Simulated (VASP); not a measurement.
**BN: elastic constants with LDA**

BN:

```
B N
1.0
     0.00000    1.78303    1.78303
     1.78303    0.00000    1.78303
     1.78303    1.78303    0.00000
B N
1 1
Direct
  0.00000 0.00000 0.00000
  0.75000 0.75000 0.75000
```

| Quantity | Value |
| --- | --- |
| Program | VASP 6.6.1 |
| Task | elastic constants |
| Functional | LDA |
| Potentials or basis | VASP PAW LDA potentials, release 64 (B, N) |
| Cutoff | 600 eV |
| k mesh | 12 × 12 × 12 |
| Occupations | gaussian, width 0.01 eV |
| Spin | no spin polarisation |
| Dipole correction | no |
| Ions in elastic constants | relaxed |
| Further INCAR settings | ALGO = Normal; EDIFF = 1e-08; NBANDS = 11; IBRION = 6; POTIM = 0.015; NSW = 1; ISIF = 3 |

```yaml
Elastic_constants_C11_C12_C44: 848, 210, 490 GPa
Voigt_bulk_modulus: 422 GPa
Highest_phonon_frequency_at_Γ_LO-TO_splitting_left_out: 1086 cm⁻¹
```

Phonon frequencies in cm⁻¹ (negative: imaginary):
```csv
q point,frequencies
"(0.000, 0.000, 0.000)",0 0 0 1086 1086 1086
```

Elastic tensor in Voigt notation (GPa, in the Cartesian axes of the cell as first typed):
```
848 210 210   0   0   0
210 848 210   0   0   0
210 210 848   0   0   0
  0   0   0 490   0   0
  0   0   0   0 490   0
  0   0   0   0   0 490
```

Clamped-ion elastic tensor (GPa):
```
848 210 210   0   0   0
210 848 210   0   0   0
210 210 848   0   0   0
  0   0   0 497   0   0
  0   0   0   0 497   0
  0   0   0   0   0 497
```

Wall time 3.1 min on 1 thread of AMD EPYC 9R45 96-Core Processor (Zen 5), on a shared host, peak memory 0.19 GiB.

Note on the elastic constants: the cell is under a pressure of 5.8 GPa, the mean of the first three numbers on the first "in kB" line of OUTCAR. VASP's IBRION = 6 tables leave the pressure out of the nine constants of the upper-left block (C11, C12, …, C33). This is a convention, and it matters only for a stressed cell: the moduli and the test of stability need the slopes of stress against strain, which include it. So 5.8 GPa was added to those nine, and the others, such as C44, are unchanged. That makes C11 848 GPa in place of 842, and the Voigt bulk modulus 422 GPa in place of 417.

Caveat: the cell is under stress, which shifts elastic constants.
